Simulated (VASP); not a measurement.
# ScFeC6N6 (Fm-3m) in VASP: single point with PBE

Aim: the single point of ScFeC6N6 with PBE.

Everything below comes from runs of VASP 6.6.1. Logs are shortened: lines on timing, memory, paths and dates and some standing lists are left out, and cuts for length are marked.

## 1. The cell of the first run

Symmetry: Fm-3m, No. 225, cubic system. Conventional cell: a = 11.130 Å, b = 11.130 Å, c = 11.130 Å, α = 90.00°, β = 90.00°, γ = 90.00°. Within 3.1 Å of Sc (site symmetry m-3m) lie 6 C at 2.33 Å. Within 2.7 Å of Fe (site symmetry m-3m) lie 6 N at 2.07 Å. C (site symmetry 4mm) has 1 N at 1.17 Å within 1.6 Å. N (site symmetry 4mm) has 1 C at 1.17 Å within 1.6 Å.

## 2. Single point, PBE, collinear spin, ferromagnetic start

File INCAR:

```
ALGO = Normal ; EDIFF = 1E-6
ENCUT = 520 ; GGA = PE
ISIF = 2 ; ISMEAR = 0
ISPIN = 2 ; LASPH = True
LCHARG = False ; LMAXMIX = 4
LORBIT = 11 ; LREAL = False
LWAVE = False ; MAGMOM = 0 4 0 0 0 0 0 0 0 0 0 0 0 0
NBANDS = 54 ; NELM = 150
PREC = Accurate ; SIGMA = 0.1
```

File KPOINTS:

```
k-points
0
Gamma
  4 4 4
```

File POSCAR:

```
ScFeC6N6
1.0
    0.0000000000      5.5650668354      5.5650668354
    5.5650668354      0.0000000000      5.5650668354
    5.5650668354      5.5650668354      0.0000000000
Sc Fe C N
1 1 6 6
Direct
    0.0000000000      0.0000000000      0.0000000000
    0.5000000000      0.5000000000      0.5000000000
    0.7910624671      0.2089375329      0.2089375329
    0.2089375329      0.7910624671      0.2089375329
    0.2089375329      0.2089375329      0.7910624671
    0.2089375329      0.7910624671      0.7910624671
    0.7910624671      0.2089375329      0.7910624671
    0.7910624671      0.7910624671      0.2089375329
    0.6861669361      0.3138330639      0.3138330639
    0.3138330639      0.6861669361      0.3138330639
    0.3138330639      0.3138330639      0.6861669361
    0.3138330639      0.6861669361      0.6861669361
    0.6861669361      0.3138330639      0.6861669361
    0.6861669361      0.6861669361      0.3138330639
```

Potentials or basis: VASP PAW PBE potentials, release 64 (Sc_sv, Fe, C, N).

The run is started by

```console
$ cat potpaw_PBE.64/Sc_sv/POTCAR potpaw_PBE.64/Fe/POTCAR potpaw_PBE.64/C/POTCAR potpaw_PBE.64/N/POTCAR > POTCAR
$ mpirun -np 1 vasp_std > vasp.out
```

OUTCAR:

```text
EDIFF = 1E-6
   ENCUT = 520
   GGA = PE
   ISIF = 2
   ISMEAR = 0
   ISPIN = 2
   LASPH = True
   LORBIT = 11
   LREAL = False
   NELM = 150
   PREC = Accurate

 ion  position               nearest neighbor table
   1  0.000  0.000  0.000-   3 2.33   4 2.33   5 2.33   6 2.33   7 2.33   8 2.33
   2  0.500  0.500  0.500-   9 2.07  10 2.07  11 2.07  12 2.07  13 2.07  14 2.07
   3  0.791  0.209  0.209-   9 1.17   1 2.33
   4  0.209  0.791  0.209-  10 1.17   1 2.33
   5  0.209  0.209  0.791-  11 1.17   1 2.33
   6  0.209  0.791  0.791-  12 1.17   1 2.33
   7  0.791  0.209  0.791-  13 1.17   1 2.33
   8  0.791  0.791  0.209-  14 1.17   1 2.33
   9  0.686  0.314  0.314-   3 1.17   2 2.07
  10  0.314  0.686  0.314-   4 1.17   2 2.07
  11  0.314  0.314  0.686-   5 1.17   2 2.07
  12  0.314  0.686  0.686-   6 1.17   2 2.07
  13  0.686  0.314  0.686-   7 1.17   2 2.07
  14  0.686  0.686  0.314-   8 1.17   2 2.07

  LATTYP: Found a face centered cubic cell.
 ALAT       =    11.1301336708

  Lattice vectors:

 A1 = (   0.0000000000,   5.5650668354,   5.5650668354)
 A2 = (   5.5650668354,   0.0000000000,   5.5650668354)
 A3 = (   5.5650668354,   5.5650668354,   0.0000000000)

Analysis of symmetry for initial positions (statically):
=====================================================================
 Subroutine PRICEL returns:
 Original cell was already a primitive cell.

 Routine SETGRP: Setting up the symmetry group for a
 face centered cubic supercell.

 Subroutine GETGRP returns: Found 48 space group operations
 (whereof 48 operations were pure point group operations)
 out of a pool of 48 trial point group operations.

The static configuration has the point symmetry O_h .

Analysis of symmetry for dynamics (positions and initial velocities):
=====================================================================
 Subroutine PRICEL returns:
 Original cell was already a primitive cell.

 Routine SETGRP: Setting up the symmetry group for a
 face centered cubic supercell.

 Subroutine GETGRP returns: Found 48 space group operations
 (whereof 48 operations were pure point group operations)
 out of a pool of 48 trial point group operations.

The dynamic configuration has the point symmetry O_h .

Analysis of structural, dynamic, and magnetic symmetry:
=====================================================================
 Subroutine PRICEL returns:
 Original cell was already a primitive cell.

 Routine SETGRP: Setting up the symmetry group for a
 face centered cubic supercell.

 Subroutine GETGRP returns: Found 48 space group operations
 (whereof 48 operations were pure point group operations)
 out of a pool of 48 trial point group operations.

The overall configuration has the point symmetry O_h .

 Subroutine INISYM returns: Found 48 space group operations
 (whereof 48 operations are pure point group operations),
 and found     1 'primitive' translations

----------------------------------------------------------------------------------------

                                     Primitive cell

  volume of cell :     344.6999

  direct lattice vectors                    reciprocal lattice vectors
     0.000000000  5.565066835  5.565066835    -0.089846181  0.089846181  0.089846181
     5.565066835  0.000000000  5.565066835     0.089846181 -0.089846181  0.089846181
     5.565066835  5.565066835  0.000000000     0.089846181  0.089846181 -0.089846181

  length of vectors
     7.870192994  7.870192994  7.870192994     0.155618150  0.155618150  0.155618150

  position of ions in fractional coordinates (direct lattice)
     0.000000000  0.000000000  0.000000000
     0.500000000  0.500000000  0.500000000
     0.791062467  0.208937533  0.208937533
     0.208937533  0.791062467  0.208937533
     0.208937533  0.208937533  0.791062467
     0.208937533  0.791062467  0.791062467
     0.791062467  0.208937533  0.791062467
     0.791062467  0.791062467  0.208937533
     0.686166936  0.313833064  0.313833064
     0.313833064  0.686166936  0.313833064
     0.313833064  0.313833064  0.686166936
     0.313833064  0.686166936  0.686166936
     0.686166936  0.313833064  0.686166936
     0.686166936  0.686166936  0.313833064

  ion indices of the primitive-cell ions
   primitive index   ion index
                 1           1
                 2           2
                 3           3
                 4           4
                 5           5
                 6           6
                 7           7
                 8           8
                 9           9
                10          10
[... 25 lines left out ...]

 Subroutine IBZKPT returns following result:
 ===========================================

 Found      8 irreducible k-points:

 Following reciprocal coordinates:
            Coordinates               Weight
  0.000000  0.000000  0.000000      1.000000
  0.250000  0.000000  0.000000      8.000000
  0.500000  0.000000  0.000000      4.000000
  0.250000  0.250000  0.000000      6.000000
  0.500000  0.250000  0.000000     24.000000
 -0.250000  0.250000  0.000000     12.000000
  0.500000  0.500000  0.000000      3.000000
 -0.250000  0.500000  0.250000      6.000000
   k-points           NKPTS =      8   k-points in BZ     NKDIM =      8   number of bands    NBANDS=     54
   number of dos      NEDOS =    301   number of ions     NIONS =     14
   total plane-waves  NPLWV = 216000
   dimension x,y,z NGX =    60 NGY =   60 NGZ =   60
   dimension x,y,z NGXF=   120 NGYF=  120 NGZF=  120
   ions per type =               1   1   6   6
   NGX,Y,Z   is equivalent  to a cutoff of  12.67, 12.67, 12.67 a.u.
   NGXF,Y,Z  is equivalent  to a cutoff of  25.35, 25.35, 25.35 a.u.
 SYSTEM =  unknown system
   PREC   = accura    normal or accurate (medium, high low for compatibility)
   ISTART =      0    job   : 0-new  1-cont  2-samecut
   ICHARG =      2    charge: 1-file 2-atom 10-const
   ISPIN  =      2    spin polarized calculation?
   LNONCOLLINEAR =      F non collinear calculations
   LSORBIT =      F    spin-orbit coupling
   LASPH  =      T    aspherical Exc in radial PAW
   ENCUT  =  520.0 eV  38.22 Ry    6.18 a.u.  14.63 14.63 14.63*2*pi/ulx,y,z
   NELM   =    150;   NELMIN=  2; NELMDL= -5     # of ELM steps
   EDIFF  = 0.1E-05   stopping-criterion for ELM
   LREAL  =      F    real-space projection
[... 7 lines left out ...]
   TEBEG  =    0.0;   TEEND  =   0.0 temperature during run
   PSTRESS=    0.0 pullay stress
   NELECT =      73.0000    total number of electrons
   NUPDOWN=      -1.0000    fix difference up-down
   EMIN   =  10.00;   EMAX   =-10.00  energy-range for DOS
   EFERMI =   0.00;   METHOD = LEGACY
   ISMEAR =     0;   SIGMA  =   0.10  broadening in eV -4-tet -1-fermi 0-gaus
   EFERMI_NEDOS =   21; number of points for ismear=-14 and -15
   IALGO  =     38    algorithm
   IMIX   =      4    mixing-type and parameters
     AMIX     =   0.40;   BMIX     =  1.00
     AMIX_MAG =   1.60;   BMIX_MAG =  1.00
  volume/ion in A,a.u.               =      24.62       166.15
  Fermi-wavevector in a.u.,A,eV,Ry     =   0.975818  1.844028 12.955745  0.952220
  Thomas-Fermi vector in A             =   2.106387
   LORBIT       =     11    0 simple, 1 ext, 2 COOP (PROOUT), +10 PAW based schemes
   GGA     = PE    functional components
   LHFCALC =     F    Hartree Fock is set to
   AEXX    =    0.0000 exact exchange contribution
   IVDW    =     0    specifies the selected vdW correction
   LEPSILON=     F    determine dielectric tensor
   LRPA    =     F    only Hartree local field effects (RPA)
 spin polarized calculation
 Gauss-broadening in eV      SIGMA  =   0.10
  energy-cutoff  :      520.00
  volume of cell :      344.70
 maximum number of plane-waves:      9377
 NGX is ok and might be reduce to    60
   NGX = 29   NGY = 29   NGZ = 29

 number of electron      72.9999994 magnetization       0.9999155

 Free energy of the ion-electron system (eV)
  ---------------------------------------------------
  ext. energy  EPLUGINS =         0.00000000
  ---------------------------------------------------
  free energy    TOTEN  =      -115.41947971 eV

  energy without entropy =     -115.35489807  energy(sigma->0) =     -115.38718889

 E-fermi :  -3.2314     XC(G=0):  -6.1979

 val. band max:       -3.2465126596   @ k =   0.5000   0.0000   0.0000
 cond. band min:      -3.2229121700   @ k =   0.5000   0.2500   0.0000
 fundamental gap:      0.0236004896
 Fermi energy:        -3.2314090752

 spin component 1

 k-point     1 :       0.0000    0.0000    0.0000
  band No.  band energies     occupation
      1     -51.8551      1.00000
      2     -30.4342      1.00000
      3     -30.4342      1.00000
      4     -30.4342      1.00000
      5     -19.9045      1.00000
      6     -19.7237      1.00000
[... 397 lines left out ...]
     47       2.5647      0.00000
     48       2.7323      0.00000
 Fermi energy:        -3.2314090752

 spin component 2

 k-point     1 :       0.0000    0.0000    0.0000
  band No.  band energies     occupation
      1     -51.8626      1.00000
      2     -30.4420      1.00000
      3     -30.4420      1.00000
      4     -30.4420      1.00000
      5     -19.9011      1.00000
      6     -19.7208      1.00000
[... 397 lines left out ...]
     47       2.5660      0.00000
     48       2.7464      0.00000
 [bands above 48 left out]

------------------------ aborting loop because EDIFF is reached ----------------------------------------

  FORCE on cell =-STRESS in cart. coord.  units (eV):
  Direction    XX          YY          ZZ          XY          YZ          ZX
  --------------------------------------------------------------------------------------
  -------------------------------------------------------------------------------------
  Total       -6.9508830     -6.9508830     -6.9508830      0.0000000     -0.0000000      0.0000000
  in kB      -32.3079505    -32.3079505    -32.3079505      0.0000000     -0.0000000      0.0000000
  external PRESSURE =     -32.3079505 kB  Pullay stress =       0.0000000 kB

 VOLUME and BASIS-vectors are now :
 -----------------------------------------------------------------------------
  energy-cutoff  :      520.00
  volume of cell :      344.70
      direct lattice vectors                 reciprocal lattice vectors
     0.000000000  5.565066835  5.565066835    -0.089846181  0.089846181  0.089846181
     5.565066835  0.000000000  5.565066835     0.089846181 -0.089846181  0.089846181
     5.565066835  5.565066835  0.000000000     0.089846181  0.089846181 -0.089846181

 POSITION                                       TOTAL-FORCE (eV/Angst)
 -----------------------------------------------------------------------------------
      0.00000      0.00000      0.00000        -0.000000      0.000000     -0.000000
      5.56507      5.56507      5.56507         0.000000      0.000000      0.000000
      2.32550      5.56507      5.56507        -0.183716      0.000000      0.000000
      5.56507      2.32550      5.56507         0.000000     -0.183716      0.000000
      5.56507      5.56507      2.32550         0.000000      0.000000     -0.183716
      8.80463      5.56507      5.56507         0.183716      0.000000      0.000000
      5.56507      8.80463      5.56507         0.000000      0.183716      0.000000
      5.56507      5.56507      8.80463         0.000000      0.000000      0.183716
      3.49300      5.56507      5.56507         1.917523      0.000000      0.000000
      5.56507      3.49300      5.56507         0.000000      1.917523      0.000000
      5.56507      5.56507      3.49300         0.000000      0.000000      1.917523
      7.63713      5.56507      5.56507        -1.917523      0.000000      0.000000
      5.56507      7.63713      5.56507         0.000000     -1.917523      0.000000
      5.56507      5.56507      7.63713         0.000000      0.000000     -1.917523
 -----------------------------------------------------------------------------------
    total drift:                                0.000000      0.000000      0.000000

  FREE ENERGIE OF THE ION-ELECTRON SYSTEM (eV)
  ---------------------------------------------------
  free  energy   TOTEN  =      -115.4194797098 eV

  energy  without entropy=     -115.3548980738  energy(sigma->0) =     -115.38718889

 total charge

# of ion       s       p       d       tot
------------------------------------------
    1        2.206   6.234   0.820   9.260
    2        0.331   0.504   5.984   6.819
    3        0.972   1.602   0.000   2.574
    4        0.972   1.602   0.000   2.574
    5        0.972   1.602   0.000   2.574
    6        0.972   1.602   0.000   2.574
    7        0.972   1.602   0.000   2.574
    8        0.972   1.602   0.000   2.574
    9        1.299   2.563   0.000   3.862
   10        1.299   2.563   0.000   3.862
   11        1.299   2.563   0.000   3.862
   12        1.299   2.563   0.000   3.862
   13        1.299   2.563   0.000   3.862
   14        1.299   2.563   0.000   3.862
--------------------------------------------------
tot         16.161  31.732   6.803  54.696

 magnetization (x)

# of ion       s       p       d       tot
------------------------------------------
    1       -0.001  -0.002  -0.008  -0.010
    2        0.005   0.007   0.972   0.983
    3        0.001   0.005   0.000   0.006
    4        0.001   0.005   0.000   0.006
    5        0.001   0.005   0.000   0.006
    6        0.001   0.005   0.000   0.006
    7        0.001   0.005   0.000   0.006
    8        0.001   0.005   0.000   0.006
    9       -0.002  -0.008   0.000  -0.010
   10       -0.002  -0.008   0.000  -0.010
   11       -0.002  -0.008   0.000  -0.010
   12       -0.002  -0.008   0.000  -0.010
   13       -0.002  -0.008   0.000  -0.010
   14       -0.002  -0.008   0.000  -0.010
--------------------------------------------------
tot         -0.006  -0.011   0.964   0.947
```

Run time: 23 min. Hardware: 1 thread of Intel Xeon 8259CL, shared host; peak memory 0.82 GiB.

Results:

```
Free energy                                           : -115.4195 eV
Pressure                                              : -3.2 GPa
Largest force                                         : 1.918 eV/Å
Band gap on the k mesh                                : zero (filled and empty bands overlap)
Net moment                                            : 1.00 μB per cell
Site moments                                          : Sc -0.01; Fe +0.98; C +0.01; N -0.01 μB
Valence electrons inside the program's atomic spheres : Sc 9.26; Fe 6.82; C 2.57; N 3.86
```

Forces in eV/Å, atoms in the order of the input:
```
Sc   0.000  0.000  0.000
Fe   0.000  0.000  0.000
C   -0.184  0.000  0.000
C    0.000 -0.184  0.000
C    0.000  0.000 -0.184
C    0.184  0.000  0.000
C    0.000  0.184  0.000
C    0.000  0.000  0.184
N    1.918  0.000  0.000
N    0.000  1.918  0.000
N    0.000  0.000  1.918
N   -1.918  0.000  0.000
N    0.000 -1.918  0.000
N    0.000  0.000 -1.918
```

Levels at points of the mesh, in eV from the Fermi level:
Spin up:
```tsv
k point	band 35	band 36	band 37	band 38	band 39	band 40
(0.00, 0.00, 0.00)	-1.11	-1.11	-1.11	1.15	1.15	2.64
(0.50, 0.00, 0.00)	-0.97	-0.97	-0.95	1.23	1.23	2.63
(0.50, 0.50, 0.00)	-1.11	-0.91	-0.91	1.14	1.15	2.64
```
Spin down:
```
           k point  band 34  band 35  band 36  band 37  band 38  band 39  band 40  band 41
(0.00, 0.00, 0.00)    -1.94    -0.16    -0.16    -0.16     1.65     1.65     2.69     2.69
(0.50, 0.00, 0.00)    -1.90    -0.02    -0.02    -0.02     1.72     1.72     2.62     2.69
(0.50, 0.50, 0.00)    -1.62    -0.16     0.03     0.03     1.65     1.65     2.69     2.82
```

Caveat: the cell stands under tension; a cell with one magnetic atom can't hold antiferromagnetic order, which such compounds often take; forces of over 1 eV/Å act on the atoms, so gaps and moduli don't describe the material at rest.

The gap in the log of VASP goes by the Fermi energy; the results here count the filled bands.